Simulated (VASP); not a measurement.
# TiO2 (P4_2/mnm) in VASP: relaxation of cell and atoms with r2SCAN

Aim: the relaxation of cell and atoms of TiO2 with r2SCAN.

All numbers are computed with VASP 6.6.1; they aren't measurements. Logs are shortened: lines on timing, memory, paths and dates and some standing lists are left out, and cuts for length are marked.

### 1 The cell of the first run

It takes space group P4_2/mnm (No. 136, tetragonal). The conventional cell has a = 4.602 Å, b = 4.602 Å, c = 2.953 Å, α = 90.00°, β = 90.00°, γ = 90.00°. Within 2.6 Å of Ti (site symmetry mmm) lie 6 O at 1.95 to 1.99 Å. O (site symmetry m2m) has 3 Ti at 1.95 to 1.99 Å and 1 O at 2.54 Å within 2.6 Å.

### 2 Relaxation of cell and atoms, r2SCAN

The input, POSCAR:

```
TiO2
1.0
    4.6022635962      0.0000000000      0.0000000000
    0.0000000000      4.6022635962      0.0000000000
    0.0000000000      0.0000000000      2.9534178516
Ti O
2 4
Direct
    0.5000000000      0.5000000000      0.5000000000
    0.0000000000      0.0000000000      0.0000000000
    0.1949125896      0.8050874104      0.5000000000
    0.8050874104      0.1949125896      0.5000000000
    0.3050874104      0.3050874104      0.0000000000
    0.6949125896      0.6949125896      0.0000000000
```

The input, INCAR.step1:

```
SYSTEM = TiO2
PREC = Accurate
ENCUT = 600
ISMEAR = 0
SIGMA = 0.02
LREAL = .FALSE.
LASPH = .TRUE.
NELM = 60
GGA = PE
ALGO = Normal
EDIFF = 1E-4
LWAVE = .TRUE.
LCHARG = .FALSE.
```

The input, INCAR.step2:

```
SYSTEM = TiO2
PREC = Accurate
ENCUT = 600
EDIFF = 1E-6
ISMEAR = 0
SIGMA = 0.02
LREAL = .FALSE.
LASPH = .TRUE.
NELM = 60
ALGO = Normal
ISIF = 3
LWAVE = .FALSE.
LCHARG = .FALSE.
METAGGA = R2SCAN
LMIXTAU = .TRUE.
IBRION = 2
NSW = 80
EDIFFG = -0.01
ISTART = 1
```

The input, KPOINTS:

```
regular mesh
0
G
  6 6 10
  0 0 0
```

Potentials or basis: VASP PAW PBE potentials, release 64 (Ti_sv, O).

Command:

```bash
> cat potpaw_PBE.64/Ti_sv/POTCAR potpaw_PBE.64/O/POTCAR > POTCAR
> cp INCAR.step1 INCAR
> mpirun -np 1 vasp_std > vasp.out
> cp INCAR.step2 INCAR
> mpirun -np 1 vasp_std > vasp.out
```

OUTCAR:

```text
SYSTEM = TiO2
   PREC = Accurate
   ENCUT = 600
   EDIFF = 1E-6
   ISMEAR = 0
   LREAL = .FALSE.
   LASPH = .TRUE.
   NELM = 60
   ISIF = 3
   METAGGA = R2SCAN
   IBRION = 2
   NSW = 80
   EDIFFG = -0.01
   ISTART = 1

 ion  position               nearest neighbor table
   1  0.500  0.500  0.500-   5 1.95   6 1.95   5 1.95   6 1.95   3 1.99   4 1.99
   2  0.000  0.000  0.000-   3 1.95   4 1.95   3 1.95   4 1.95   5 1.99   6 1.99
   3  0.195  0.805  0.500-   2 1.95   2 1.95   1 1.99
   4  0.805  0.195  0.500-   2 1.95   2 1.95   1 1.99
   5  0.305  0.305  0.000-   1 1.95   1 1.95   2 1.99
   6  0.695  0.695  0.000-   1 1.95   1 1.95   2 1.99

  LATTYP: Found a simple tetragonal cell.
 ALAT       =     4.6022635962
 C/A-ratio  =     0.6417315718

  Lattice vectors:

 A1 = (   4.6022635962,   0.0000000000,   0.0000000000)
 A2 = (   0.0000000000,   4.6022635962,   0.0000000000)
 A3 = (   0.0000000000,   0.0000000000,   2.9534178516)

Analysis of symmetry for initial positions (statically):
=====================================================================
 Subroutine PRICEL returns:
 Original cell was already a primitive cell.

 Routine SETGRP: Setting up the symmetry group for a
 simple tetragonal supercell.

 Subroutine GETGRP returns: Found 16 space group operations
 (whereof  8 operations were pure point group operations)
 out of a pool of 16 trial point group operations.

The static configuration has the point symmetry D_2h.
 The point group associated with its full space group is D_4h.

Analysis of symmetry for dynamics (positions and initial velocities):
=====================================================================
 Subroutine PRICEL returns:
 Original cell was already a primitive cell.

 Routine SETGRP: Setting up the symmetry group for a
 simple tetragonal supercell.

 Subroutine GETGRP returns: Found 16 space group operations
 (whereof  8 operations were pure point group operations)
 out of a pool of 16 trial point group operations.

The dynamic configuration has the point symmetry D_2h.
 The point group associated with its full space group is D_4h.

 Subroutine INISYM returns: Found 16 space group operations
 (whereof  8 operations are pure point group operations),
 and found     1 'primitive' translations

----------------------------------------------------------------------------------------

                                     Primitive cell

  volume of cell :      62.5558

  direct lattice vectors                    reciprocal lattice vectors
     4.602263596  0.000000000  0.000000000     0.217284382  0.000000000  0.000000000
     0.000000000  4.602263596  0.000000000     0.000000000  0.217284382  0.000000000
     0.000000000  0.000000000  2.953417852     0.000000000  0.000000000  0.338590762

  length of vectors
     4.602263596  4.602263596  2.953417852     0.217284382  0.217284382  0.338590762

  position of ions in fractional coordinates (direct lattice)
     0.500000000  0.500000000  0.500000000
     0.000000000  0.000000000  0.000000000
     0.194912590  0.805087410  0.500000000
     0.805087410  0.194912590  0.500000000
     0.305087410  0.305087410  0.000000000
     0.694912590  0.694912590  0.000000000

  ion indices of the primitive-cell ions
   primitive index   ion index
                 1           1
                 2           2
                 3           3
                 4           4
                 5           5
                 6           6

----------------------------------------------------------------------------------------

 KPOINTS: regular mesh

Automatic generation of k-mesh.
 Grid dimensions read from file:
 generate k-points for:    6    6   10

 Generating k-lattice:

  Cartesian coordinates                     Fractional coordinates (reciprocal lattice)
     0.036214064  0.000000000  0.000000000     0.166666667  0.000000000  0.000000000
     0.000000000  0.036214064  0.000000000     0.000000000  0.166666667  0.000000000
     0.000000000  0.000000000  0.033859076     0.000000000  0.000000000  0.100000000

  Length of vectors
     0.036214064  0.036214064  0.033859076

  Shift w.r.t. Gamma in fractional coordinates (k-lattice)
     0.000000000  0.000000000  0.000000000

 Subroutine IBZKPT returns following result:
 ===========================================

 Found     60 irreducible k-points:

 Following reciprocal coordinates:
            Coordinates               Weight
  0.000000  0.000000  0.000000      1.000000
  0.166667  0.000000  0.000000      4.000000
  0.333333  0.000000  0.000000      4.000000
  0.500000  0.000000  0.000000      2.000000
  0.166667  0.166667  0.000000      4.000000
  0.333333  0.166667  0.000000      8.000000
[... 16 lines left out ...]
  0.333333  0.000000  0.200000      8.000000
  0.500000  0.000000  0.200000      4.000000
 [... further k-points ...]
   k-points           NKPTS =     60   k-points in BZ     NKDIM =     60   number of bands    NBANDS=     28
   number of dos      NEDOS =    301   number of ions     NIONS =      6
   total plane-waves  NPLWV =  38400
   dimension x,y,z NGX =    40 NGY =   40 NGZ =   24
   dimension x,y,z NGXF=    80 NGYF=   80 NGZF=   48
   ions per type =               2   4
   NGX,Y,Z   is equivalent  to a cutoff of  14.45, 14.45, 13.51 a.u.
   NGXF,Y,Z  is equivalent  to a cutoff of  28.90, 28.90, 27.02 a.u.
 SYSTEM =  TiO2
   PREC   = accura    normal or accurate (medium, high low for compatibility)
   ISTART =      1    job   : 0-new  1-cont  2-samecut
   ICHARG =      0    charge: 1-file 2-atom 10-const
   ISPIN  =      1    spin polarized calculation?
   LNONCOLLINEAR =      F non collinear calculations
   LSORBIT =      F    spin-orbit coupling
   LASPH  =      T    aspherical Exc in radial PAW
   ENCUT  =  600.0 eV  44.10 Ry    6.64 a.u.   9.19  9.19  5.90*2*pi/ulx,y,z
   NELM   =     60;   NELMIN=  2; NELMDL=  0     # of ELM steps
   EDIFF  = 0.1E-05   stopping-criterion for ELM
   LREAL  =      F    real-space projection
   EDIFFG = -.1E-01   stopping-criterion for IOM
   NSW    =     80    number of steps for IOM
   IBRION =      2    ionic relax: 0-MD 1-quasi-New 2-CG
   NFREE  =      1    steps in history (QN), initial steepest desc. (CG)
   ISIF   =      3    stress and relaxation
   ISYM   =      2    0-nonsym 1-usesym 2-fastsym
   POTIM  = 0.5000    time-step for ionic-motion
   TEBEG  =    0.0;   TEEND  =   0.0 temperature during run
   PSTRESS=    0.0 pullay stress
   NELECT =      48.0000    total number of electrons
   NUPDOWN=      -1.0000    fix difference up-down
   EMIN   =  10.00;   EMAX   =-10.00  energy-range for DOS
   EFERMI =   0.00;   METHOD = LEGACY
   ISMEAR =     0;   SIGMA  =   0.02  broadening in eV -4-tet -1-fermi 0-gaus
   EFERMI_NEDOS =   21; number of points for ismear=-14 and -15
   IALGO  =     38    algorithm
   IMIX   =      4    mixing-type and parameters
     AMIX     =   0.40;   BMIX     =  1.00
     AMIX_MAG =   1.60;   BMIX_MAG =  1.00
  volume/ion in A,a.u.               =      10.43        70.36
  Fermi-wavevector in a.u.,A,eV,Ry     =   1.498762  2.832249 30.562590  2.246287
  Thomas-Fermi vector in A             =   2.610479
   LORBIT       =      0    0 simple, 1 ext, 2 COOP (PROOUT), +10 PAW based schemes
   METAGGA = R2SCAN    functional components
   LHFCALC =     F    Hartree Fock is set to
   AEXX    =    0.0000 exact exchange contribution
   IVDW    =     0    specifies the selected vdW correction
   LEPSILON=     F    determine dielectric tensor
   LRPA    =     F    only Hartree local field effects (RPA)
 conjugate gradient relaxation of ions
 non-spin polarized calculation
 Gauss-broadening in eV      SIGMA  =   0.02
  energy-cutoff  :      600.00
  volume of cell :       62.56
 maximum number of plane-waves:      2112
 NGX is ok and might be reduce to    40
   NGX = 19   NGY = 19   NGZ = 11

--------------------------------------- Ionic step        1  -------------------------------------------

 number of electron      47.9999987 magnetization

 Free energy of the ion-electron system (eV)
  ---------------------------------------------------
  ext. energy  EPLUGINS =         0.00000000
  ---------------------------------------------------
  free energy    TOTEN  =       -69.80655527 eV

  energy without entropy =      -69.80655527  energy(sigma->0) =      -69.80655527

------------------------ aborting loop because EDIFF is reached ----------------------------------------

  FORCE on cell =-STRESS in cart. coord.  units (eV):
  Direction    XX          YY          ZZ          XY          YZ          ZX
  --------------------------------------------------------------------------------------
  -------------------------------------------------------------------------------------
  Total        0.1362797      0.1362797      0.5040411      0.0000000      0.0000000      0.0000000
  in kB        3.4903892      3.4903892     12.9094778      0.0000000      0.0000000      0.0000000
  external PRESSURE =       6.6300854 kB  Pullay stress =       0.0000000 kB
[... 105 lines left out ...]
  energy  without entropy=      -69.8074485041  energy(sigma->0) =      -69.80744850

--------------------------------------- Ionic step        4  -------------------------------------------

 number of electron      47.9999987 magnetization

 Free energy of the ion-electron system (eV)
  ---------------------------------------------------
  ext. energy  EPLUGINS =         0.00000000
  ---------------------------------------------------
  free energy    TOTEN  =       -69.80766287 eV

  energy without entropy =      -69.80766287  energy(sigma->0) =      -69.80766287

 E-fermi :   4.7827     XC(G=0): -12.1350

 val. band max:        4.5089737806   @ k =   0.0000   0.0000   0.0000
 cond. band min:       6.7235323384   @ k =   0.0000   0.0000   0.0000
 fundamental gap:      2.2145585578
 Fermi energy:         4.7826524645

 k-point     1 :       0.0000    0.0000    0.0000
  band No.  band energies     occupation
      1     -54.6549      2.00000
      2     -54.6374      2.00000
      3     -29.9175      2.00000
      4     -29.9175      2.00000
      5     -29.7422      2.00000
      6     -29.7422      2.00000
[... 733 lines left out ...]
     27       7.9948      0.00000
     28       7.9948      0.00000

 [... further k-points ...]
[... 5 lines left out ...]
  --------------------------------------------------------------------------------------
  -------------------------------------------------------------------------------------
  Total       -0.0120850     -0.0120850      0.0087800     -0.0000000      0.0000000      0.0000000
  in kB       -0.3090727     -0.3090727      0.2245481     -0.0000000      0.0000000      0.0000000
  external PRESSURE =      -0.1311991 kB  Pullay stress =       0.0000000 kB
[... 21 lines left out ...]
  FREE ENERGIE OF THE ION-ELECTRON SYSTEM (eV)
  ---------------------------------------------------
  free  energy   TOTEN  =       -69.8076628680 eV

  energy  without entropy=      -69.8076628680  energy(sigma->0) =      -69.80766287

 reached required accuracy - stopping structural energy minimisation
```

Run time: 23 min. Hardware: 1 thread of Oxide Virtual Turin-like, shared host; peak memory 0.25 GiB.

Results:

```
Free energy                           : -69.8077 eV
Relaxed volume                        : 10.44 Å³/atom
Relaxed cell                          : a = 4.601 Å, b = 4.601 Å, c = 2.960 Å, α = 90.00°, β = 90.00°, γ = 90.00°
Space group after relaxing (to 0.1 Å) : P4_2/mnm (No. 136)
Energy gained by relaxing             : 0.2 meV/atom
Ionic steps                           : 4
Pressure after relaxing               : 0.0 GPa
Band gap on the k mesh                : 2.21 eV
```

The path:
```tsv
step	energy change (eV)	largest force (eV/Å)	pressure (GPa)	volume (Å³)
1	0.0000	0.0854	0.66	62.56
2	0.0001	0.0360	-1.23	62.95
3	-0.0009	0.0267	-0.25	62.74
4	-0.0011	0.0011	-0.01	62.65
```

Final structure:
```xyz
6
Lattice="4.6005 0.0000 0.0000 0.0000 4.6005 0.0000 0.0000 0.0000 2.9599" Properties=species:S:1:pos:R:3 pbc="T T T"
Ti    2.3003    2.3003    1.4800
Ti    4.6005    0.0000    0.0000
O     0.8992    3.7013    1.4800
O     3.7013    0.8992    1.4800
O     1.4011    1.4011    2.9599
O     3.1994    3.1994    0.0000
```

Caveat: the PAW data sets were made with another functional, which shifts forces and pressure a little.
